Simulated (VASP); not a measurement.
# Ca5Pb3S8 (P1) in VASP: settings compared, part 2 of 2

VASP 6.6.1. Earlier steps stand in the parts before.

### 3 Single point, HSE06

This run uses another cell than the first one, of 23.76 Å³/atom.

File POSCAR:

```
Ca5Pb3S8
1.0
   11.4986440000      0.0000000000      0.0000000000
    0.0000000000     11.4986440000      0.0000000000
    0.0000000000      0.0000000000     11.4986440000
S Pb Ca
32 12 20
Direct
    0.2499210000      0.9943850000      0.0004210000
    0.2494400000      0.9997460000      0.4986140000
    0.2567670000      0.5085990000      0.0003650000
    0.2431630000      0.5017200000      0.4997340000
    0.7495960000      0.9913890000      0.0094850000
    0.7505550000      0.9998830000      0.4958060000
    0.7442520000      0.5064280000      0.0079150000
    0.7549220000      0.5011100000      0.4944610000
    0.9999830000      0.2506660000      0.0001910000
    0.9998450000      0.2501010000      0.4982640000
    0.9993390000      0.7497830000      0.0082870000
    0.9999360000      0.7509600000      0.4952870000
    0.5000620000      0.2568180000      0.0012080000
    0.5003550000      0.2460060000      0.4990770000
    0.4995140000      0.7450790000      0.0071520000
    0.4997510000      0.7571730000      0.4940310000
    0.9990630000      0.0005000000      0.2551090000
    0.0067440000      0.0070400000      0.7407860000
    0.9933890000      0.4992260000      0.2549000000
    0.0000260000      0.4922520000      0.7422450000
    0.4994400000      0.0010100000      0.2545760000
    0.4933620000      0.0066250000      0.7418630000
    0.5059530000      0.4990310000      0.2468830000
    0.5003600000      0.4918240000      0.7584590000
    0.2497930000      0.2430100000      0.2559170000
    0.2506050000      0.2453600000      0.7429150000
    0.2492840000      0.7561520000      0.2501970000
    0.2500370000      0.7584560000      0.7493200000
    0.7494800000      0.2489930000      0.2547770000
    0.7498430000      0.2498730000      0.7418100000
    0.7494460000      0.7504740000      0.2518950000
    0.7500140000      0.7506610000      0.7498860000
    0.9997380000      0.9990070000      0.0024450000
    0.9991920000      0.5012980000      0.0014810000
    0.4996910000      0.9984480000      0.0024130000
    0.5009110000      0.4991480000      0.4993680000
    0.2508820000      0.2503880000      0.9999660000
    0.7490390000      0.2508590000      0.0025250000
    0.2495720000      0.5016960000      0.2506500000
    0.2499610000      0.4990600000      0.7496080000
    0.7503220000      0.0010800000      0.7471990000
    0.7500910000      0.4987410000      0.7495200000
    0.0008920000      0.7518170000      0.7475350000
    0.4990880000      0.7516340000      0.7500570000
    0.0010600000      0.0013910000      0.4984090000
    0.9991350000      0.4994330000      0.4989540000
    0.4988480000      0.0012390000      0.4987140000
    0.5004910000      0.5011680000      0.0019720000
    0.2491400000      0.2488930000      0.4993560000
    0.2501540000      0.7510740000      0.0011960000
    0.2495960000      0.7528350000      0.4989420000
    0.7508010000      0.2499100000      0.4983550000
    0.7492090000      0.7492700000      0.0032990000
    0.7499700000      0.7509140000      0.4984740000
    0.2494540000      0.9996230000      0.2515920000
    0.2500420000      0.0018240000      0.7476190000
    0.7494860000      0.9987740000      0.2520800000
    0.7496680000      0.5007830000      0.2510460000
    0.9995420000      0.2494740000      0.2516830000
    0.0008050000      0.2494670000      0.7468320000
    0.9986060000      0.7505470000      0.2517200000
    0.4998150000      0.2496000000      0.2510680000
    0.4998150000      0.2494710000      0.7489040000
    0.5002890000      0.7507510000      0.2507170000
```

File INCAR.step1:

```
ALGO     = Normal         # electronic algorithm
EDIFF    = 1E-5           # SCF threshold, eV
ENCUT    = 400            # plane-wave cutoff, eV
GGA      = PE             # functional
GGA_COMPAT= F            
ISIF     = 2              # what is computed and relaxed
ISMEAR   = -1             # smearing method
ISYM     = -1           
KPAR     = 1            
LASPH    = T              # aspherical terms in the spheres
LCHARG   = F              # write CHGCAR
LREAL    = Auto         
LWAVE    = T              # write WAVECAR
NBANDS   = 318            # bands
NELM     = 120            # most SCF steps
PREC     = Accurate       # precision mode
SIGMA    = 0.05           # smearing width, eV
```

File INCAR.step2:

```
ALGO     = Normal         # electronic algorithm
EDIFF    = 1E-6           # SCF threshold, eV
ENCUT    = 400            # plane-wave cutoff, eV
GGA      = PE             # functional
GGA_COMPAT= F            
HFSCREEN = 0.2079         # screening, 1/A
ISIF     = 2              # what is computed and relaxed
ISMEAR   = -1             # smearing method
ISTART   = 1            
ISYM     = -1           
KPAR     = 1            
LASPH    = T              # aspherical terms in the spheres
LCHARG   = F              # write CHGCAR
LHFCALC  = T              # exact exchange
LREAL    = Auto         
LWAVE    = F              # write WAVECAR
NBANDS   = 318            # bands
NELM     = 120            # most SCF steps
PREC     = Accurate       # precision mode
PRECFOCK = Fast         
SIGMA    = 0.05           # smearing width, eV
```

File KPOINTS:

```
explicit points
1
Reciprocal
  0.25000000   0.25000000   0.25000000 1
```

Potentials or basis: VASP PAW PBE potentials, release 64 (S, Pb_d, Ca_sv).

Run with:

```sh
cat potpaw_PBE.64/S/POTCAR potpaw_PBE.64/Pb_d/POTCAR potpaw_PBE.64/Ca_sv/POTCAR > POTCAR
cp INCAR.step1 INCAR
mpirun -np 4 vasp_std > vasp.out
cp INCAR.step2 INCAR
mpirun -np 4 vasp_std > vasp.out
```

Run time: 27 min. Hardware: 4 MPI ranks of Intel Xeon 6975P-C (Granite Rapids), shared host; peak memory 0.9 GiB.

The run converged. Its results:

```yaml
Free_energy: -357.3369 eV
Pressure: 2.0 GPa
Largest_force: 0.054 eV/Å
Band_gap_on_the_k_mesh: 3.31 eV
```

Forces in eV/Å, atoms in the order of the input:
```
S    0.007  0.027 -0.002
S    0.000  0.001  0.002
S   -0.026 -0.024  0.004
S    0.030  0.003 -0.007
S   -0.006  0.029 -0.022
S   -0.002 -0.004  0.036
S    0.037 -0.027 -0.016
S   -0.038  0.005  0.023
S    0.000  0.006  0.003
S   -0.002  0.005  0.001
S    0.006 -0.006 -0.020
S   -0.002 -0.011  0.036
S   -0.004 -0.027  0.000
S   -0.007  0.038 -0.004
S   -0.001  0.037 -0.022
S    0.002 -0.037  0.028
S    0.012  0.007 -0.030
S   -0.033 -0.034  0.026
S    0.029 -0.002 -0.033
S    0.003  0.021  0.018
S    0.004  0.003 -0.038
S    0.032 -0.026  0.028
S   -0.033  0.002  0.042
S   -0.002  0.019 -0.036
S   -0.001  0.025 -0.029
S   -0.005  0.026  0.033
S    0.004 -0.037  0.012
S   -0.002 -0.026  0.006
S    0.002  0.005 -0.038
S    0.000 -0.004  0.021
S    0.003 -0.004  0.002
S    0.000  0.003 -0.003
Pb  -0.011 -0.018  0.003
Pb  -0.009  0.008  0.005
Pb   0.008 -0.015  0.004
Pb   0.009  0.002 -0.004
Pb   0.006  0.003  0.000
Pb  -0.007  0.002  0.006
Pb   0.000  0.006 -0.004
Pb   0.003 -0.011  0.001
Pb  -0.001  0.011 -0.006
Pb  -0.002 -0.011  0.000
Pb   0.008  0.014 -0.005
Pb  -0.009  0.012 -0.005
Ca  -0.001  0.003 -0.006
Ca  -0.001  0.000 -0.003
Ca   0.000  0.003 -0.006
Ca   0.003  0.001  0.000
Ca  -0.002 -0.004  0.001
Ca   0.002  0.005 -0.003
Ca   0.000 -0.002 -0.001
Ca   0.003 -0.002 -0.004
Ca  -0.001  0.000 -0.001
Ca  -0.001  0.000  0.000
Ca  -0.001  0.000 -0.001
Ca  -0.002  0.002 -0.001
Ca   0.000  0.002  0.006
Ca   0.000  0.001  0.000
Ca  -0.001 -0.001  0.001
Ca  -0.001 -0.001 -0.002
Ca  -0.001  0.002  0.004
Ca   0.002  0.000 -0.001
Ca  -0.001 -0.003  0.001
Ca   0.000 -0.002 -0.002
```

Stress tensor (GPa, compression positive):
```
 1.95 -0.06 -0.10
-0.06  2.06 -0.12
-0.10 -0.12  2.09
```

Levels at points of the mesh, in eV from the valence-band top:
```
           k point  band 277  band 278  band 279  band 280  band 281  band 282  band 283  band 284
(0.25, 0.25, 0.25)     -0.29     -0.19     -0.04      0.00      3.31      3.47      3.54      3.57
```

Caveat: the PAW data sets were made with another functional, which shifts forces and pressure a little; spin-orbit coupling is left out, which moves the levels of the heavy elements; a shifted mesh leaves out Γ, where band edges can lie.
